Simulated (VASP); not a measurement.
BeZnSe, 3 atoms in the cell. It takes space group Pmmm (No. 47, orthorhombic). The conventional cell has a = 3.988 Å, b = 4.004 Å, c = 4.274 Å, α = 90.00°, β = 90.00°, γ = 90.00°. Be (site symmetry mmm) has 2 Se at 1.99 Å within 2.6 Å. Zn (site symmetry mmm) has 4 Se at 2.93 Å and 8 Be at 3.54 Å and 4 Zn at 3.99 to 4.00 Å within 4.1 Å. Se (site symmetry mmm) has 2 Be at 1.99 Å within 2.6 Å. The cell was generated, and may not be a known phase.

| Property | Result |
| --- | --- |
| Program | VASP 6.6.1 |
| Task | single point |
| Functional | PBE |
| Potentials or basis | VASP PAW PBE potentials, release 64 (Be, Zn, Se) |
| Cutoff | 600 eV |
| k mesh | 6 × 5 × 5 |
| Occupations | gaussian, width 0.2 eV |
| Spin | no spin polarisation |
| Dipole correction | no |
| Further INCAR settings | ALGO = Normal; EDIFF = 1e-06; NBANDS = 17 |

Potentials or basis: VASP PAW PBE potentials, release 64 (Be, Zn, Se).

Launch:

```bash
$ cat potpaw_PBE.64/Be/POTCAR potpaw_PBE.64/Zn/POTCAR potpaw_PBE.64/Se/POTCAR > POTCAR
$ mpirun -np 1 vasp_std > vasp.out
```

Hardware: 1 thread of Intel Xeon 8481C (shared host).

Q: How long does it take, and how much memory?

A: It took 29 s on 1 thread of Intel Xeon 8481C, with other jobs on the host, peak memory 0.22 GiB. Counts: scf iterations 13, k points 36.
